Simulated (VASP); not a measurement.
A run of VASP 6.6.1 is set up as follows.

The input INCAR:

```
  PREC = Accurate
  ENCUT = 400
  EDIFF = 1E-6
  ISMEAR = 1
  SIGMA = 0.1
  LREAL = False
  LASPH = True
  NELM = 120
  ALGO = Normal
  ISIF = 2
  LWAVE = False
  LCHARG = True
  LDIPOL = True
  IDIPOL = 3
  DIPOL = 0.5 0.5 0.500
  GGA = PE
  LELF = True
  LVHAR = True
  LVACPOTAV = True
  NBANDS = 30
  GGA_COMPAT = False
  NELMDL = -8
```

KPOINTS

```
regular mesh
0
Gamma
  7 7 1
```

Contents of POSCAR:

```
Ir
1.0
    2.7090675001      0.0000000000      0.0000000000
    0.0000000000      2.7090675001      0.0000000000
    0.0000000000      0.0000000000     19.6624000000
Ir
5
Direct
    0.0000000000      0.0000000000      0.3051228609
    0.5000000000      0.5000000000      0.3994736358
    0.0000000000      0.0000000000      0.4999999980
    0.5000000000      0.5000000000      0.6005263680
    0.0000000000      0.0000000000      0.6948771374
```

Potentials or basis: VASP PAW PBE potentials, release 64 (Ir).

Command:

```console
$ cat potpaw_PBE.64/Ir/POTCAR > POTCAR
$ mpirun -np 1 vasp_std > vasp.out
```

(1) What does it give for the band gap on the k mesh?

(2) Predict the largest force.

## Answers

(1) zero (an odd number of electrons rules out a gap without spin polarisation).

(2) 0.048 eV/Å.

Caveat: spin-orbit coupling is left out, which moves the levels of the heavy elements.

The PBE single point behind this (5 atoms in its input) took 56 s on one MPI rank of Intel Xeon 8481C. The host was shared with other jobs, which can slow a run.
